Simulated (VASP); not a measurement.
# Zn: relaxation of cell and atoms with LDA

Zn:

```
Zn
1.0
     2.54893    0.00000    0.00000
    -1.27447    2.20744    0.00000
     0.00000    0.00000    4.86216
Zn
2
Direct
  0.33333 0.66667 0.25000
  0.66667 0.33333 0.75000
```

```yaml
Program: VASP 6.6.1
Task: relaxation of cell and atoms
Functional: LDA
Potentials_or_basis: VASP PAW LDA potentials, release 64 (Zn)
Cutoff: 600 eV
k_mesh: 18 × 18 × 8
Occupations: fermi-dirac, width 0.15 eV
Spin: no spin polarisation
Dipole_correction: no
Further_INCAR_settings: ALGO = Normal; EDIFF = 1e-07; IBRION = 2; EDIFFG = -0.001; NSW = 80; ISIF = 3
```

```json
{
 "Relaxed volume": "13.69 Å³/atom",
 "Relaxed cell": "a = 2.568 Å, b = 2.568 Å, c = 4.795 Å, α = 90.00°, β = 90.00°, γ = 120.00°",
 "Space group after relaxing (to 0.1 Å)": "P6_3/mmc (No. 194)",
 "Energy gained by relaxing": "0.9 meV/atom",
 "Ionic steps": "17",
 "Pressure after relaxing": "0.0 GPa",
 "Band gap on the k mesh": "zero (bands 12 and 13 overlap by 4.79 eV)"
}
```

The path:
```tsv
step	energy change (eV)	largest force (eV/Å)	pressure (GPa)	volume (Å³)
1	0.0000	0.0000	0.81	27.36
2	-0.0010	0.0000	-0.50	27.63
3	-0.0010	0.0000	-0.24	27.59
4	-0.0013	0.0000	-0.17	27.54
5	-0.0017	0.0000	0.00	27.44
6	-0.0014	0.0000	0.36	27.23
7	-0.0017	0.0000	0.05	27.38
8	-0.0017	0.0000	0.08	27.36
9	-0.0017	0.0000	0.05	27.37
10	-0.0017	0.0000	-0.01	27.39
11	-0.0017	0.0000	0.00	27.39
12	-0.0017	0.0000	0.01	27.39
13	-0.0017	0.0000	-0.03	27.39
14	-0.0017	0.0000	0.06	27.37
15	-0.0017	0.0000	0.04	27.38
16	-0.0017	0.0000	0.02	27.39
17	-0.0017	0.0000	0.00	27.39
```

Final structure:
```
Zn
1.0
     2.56816    0.00000    0.00000
    -1.28408    2.22410    0.00000
     0.00000    0.00000    4.79477
Zn
2
Direct
  0.33333 0.66667 0.25000
  0.66667 0.33333 0.75000
```

Levels at points of the mesh, in eV from the Fermi level:
```tsv
k point	band 8	band 9	band 10	band 11	band 12	band 13	band 14	band 15	band 16
(0.00, 0.00, 0.00)	-7.65	-7.65	-7.41	-7.41	-4.24	-3.14	14.24	18.20	18.77
(0.50, 0.00, 0.00)	-7.42	-7.19	-7.17	-3.21	-2.29	2.74	3.58	4.58	5.96
(0.00, 0.00, 0.50)	-8.12	-7.51	-7.51	-7.51	-7.51	4.74	4.74	20.17	20.17
(0.50, 0.00, 0.50)	-7.44	-7.18	-7.18	-2.24	-2.24	0.28	0.28	10.63	10.63
```

Run time: 4.6 min on 1 thread of Intel(R) Xeon(R) 6975P-C (Granite Rapids), on a shared host, peak memory 0.2 GiB.
